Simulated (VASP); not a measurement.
A run of VASP 6.6.1:

INCAR

```
  PREC = Accurate
  ENCUT = 600
  EDIFF = 1E-6
  ISMEAR = 0
  SIGMA = 0.1
  LREAL = F
  LASPH = T
  NELM = 200
  ALGO = Normal
  ISIF = 2
  LWAVE = F
  LCHARG = F
  ISPIN = 2
  MAGMOM = 0 0 1 1
  LORBIT = 11
  GGA = PE
  NBANDS = 21
  GGA_COMPAT = F
```

File KPOINTS:

```
Automatic mesh
0
Gamma
  6 6 4
```

Contents of POSCAR:

```
SiN
1.0
    3.3075065491      0.0000000000      0.0000000000
    0.0000000000      3.3075065491      0.0000000000
    0.0000000000      0.0000000000      4.1793221340
Si N
2 2
Direct
    0.0000000000      0.5000000000      0.2351000000
    0.5000000000      0.0000000000      0.7649000000
    0.0000000000      0.0000000000      0.0000000000
    0.5000000000      0.5000000000      0.0000000000
```

Potentials or basis: VASP PAW PBE potentials, release 64 (Si, N).

The run is started by

```bash
$ cat potpaw_PBE.64/Si/POTCAR potpaw_PBE.64/N/POTCAR > POTCAR
$ mpirun -np 1 vasp_std > vasp.out
```

Hardware: 1 thread of Intel(R) Xeon(R) Processor (Emerald Rapids), on a shared host.

Task: Estimate the wall time of this run.

Result: Run time: 44 s on 1 thread of Intel(R) Xeon(R) Processor (Emerald Rapids) (shared host), peak memory 0.21 GiB. Counts: scf iterations 14, k points 30.
